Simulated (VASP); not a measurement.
Write the native input for VASP 6.6.1 that does the following.

```yaml
Task: single point
Functional: PBE
Potentials_or_basis: VASP PAW PBE potentials, release 64 (Cd, N)
Cutoff: 600 eV
k_mesh: 3 × 3 × 4
Occupations: gaussian, width 0.1 eV
Spin: no spin polarisation
Dipole_correction: no
Further_INCAR_settings: ALGO = Normal; EDIFF = 1e-06; NBANDS = 31
```

The structure of Cd3N2 lies in POSCAR:

```
Cd3N2
1.0
    6.7228058411      0.0000000000      0.0000000000
   -3.3614029206      5.8221206431      0.0000000000
    0.0000000000      0.0000000000      3.7628155568
Cd N
3 2
Direct
    0.5000000000      0.0000000000      0.0000000000
    0.0000000000      0.5000000000      0.0000000000
    0.5000000000      0.5000000000      0.0000000000
    0.0000000000      0.0000000000      0.6468368776
    0.0000000000      0.0000000000      0.3531631224
```

The cell was generated, and may not be a known phase.

These files were run (other wordings do the same):

INCAR

```
PREC = Accurate ; ENCUT = 600
EDIFF = 1E-6 ; ISMEAR = 0
SIGMA = 0.1 ; LREAL = F
LASPH = T ; NELM = 120
ALGO = Normal ; ISIF = 2
LWAVE = F ; LCHARG = T
GGA = PE ; LELF = T
LVHAR = T ; NBANDS = 31
GGA_COMPAT = F
```

KPOINTS

```
regular mesh
0
Gamma
  3 3 4
```

Potentials or basis: VASP PAW PBE potentials, release 64 (Cd, N).

Command:

```console
$ cat potpaw_PBE.64/Cd/POTCAR potpaw_PBE.64/N/POTCAR > POTCAR
$ mpirun -np 1 vasp_std > vasp.out
```

It gave:

- Pressure: 0.5 GPa
- Largest force: 1.883 eV/Å
- Band gap on the k mesh: zero (bands 23 and 24 overlap by 1.22 eV)

Caveat: the k points lie up to 0.42 Å⁻¹ apart, too coarse for converged energies and pressures of a metal; the standard files for N, O and F lose accuracy on very short bonds; forces of over 1 eV/Å act on the atoms, so gaps and moduli don't describe the material at rest.

It took 46 s on 1 thread of Intel Xeon 8481C, with other jobs on the host, peak memory 0.29 GiB.
